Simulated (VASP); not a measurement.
## Os: relaxation of cell and atoms with PBEsol

The system is Os.

```
Os
1.0
     0.00000    2.52717    2.52717
     2.52717    0.00000    2.52717
     2.52717    2.52717    0.00000
Os
2
Direct
  0.50000 0.50000 0.50000
  0.75000 0.75000 0.75000
```

This isn't the form of Os at room conditions, which is hcp.

| Property | Result |
| --- | --- |
| Program | VASP 6.6.1 |
| Task | relaxation of cell and atoms |
| Functional | PBEsol |
| Potentials or basis | VASP PAW PBE potentials, release 64 (Os) |
| Cutoff | 600 eV |
| k mesh | 6 × 6 × 6 |
| Occupations | gaussian, width 0.1 eV |
| Spin | no spin polarisation |
| Dipole correction | no |
| Further INCAR settings | ALGO = Normal; EDIFF = 1e-07; IBRION = 2; EDIFFG = -0.04; NSW = 90; ISIF = 3 |

The relaxed volume is 20.71 Å³/atom. The relaxed cell is a = 3.883 Å, b = 3.883 Å, c = 3.883 Å, α = 60.00°, β = 60.00°, γ = 60.00°, the space group after relaxing (to 0.1 Å) is Fd-3m (No. 227) and the pressure after relaxing is 0.0 GPa. The band gap on the k mesh is zero (bands 8 and 9 overlap by 1.11 eV).

Final structure:
```
CELL_PARAMETERS angstrom
0.00000 2.74602 2.74602
2.74602 0.00000 2.74602
2.74602 2.74602 0.00000
ATOMIC_POSITIONS crystal
Os 0.50000 0.50000 0.50000
Os 0.75000 0.75000 0.75000
```

Levels at points of the mesh, in eV from the Fermi level:
| k point | band 4 | band 5 | band 6 | band 7 | band 8 | band 9 | band 10 | band 11 | band 12 |
| --- | --- | --- | --- | --- | --- | --- | --- | --- | --- |
| (0.00, 0.00, 0.00) | -3.68 | -3.68 | -3.68 | -0.59 | -0.59 | -0.59 | 2.67 | 2.67 | 11.30 |
| (0.50, 0.00, 0.00) | -4.00 | -3.94 | -3.94 | -1.60 | 0.41 | 0.41 | 1.92 | 1.92 | 2.96 |
| (0.50, 0.50, 0.00) | -3.89 | -2.90 | -2.90 | -1.35 | -1.35 | 2.29 | 2.29 | 3.48 | 3.48 |

It took 100 s on 1 thread of Intel Xeon 8481C (shared host), peak memory 0.17 GiB.

Caveat: the volume moved by over 15 % at a fixed basis, so the end points are rough; the PAW data sets were made with another functional, which shifts forces and pressure a little; spin-orbit coupling is left out, which moves the levels of the heavy elements.
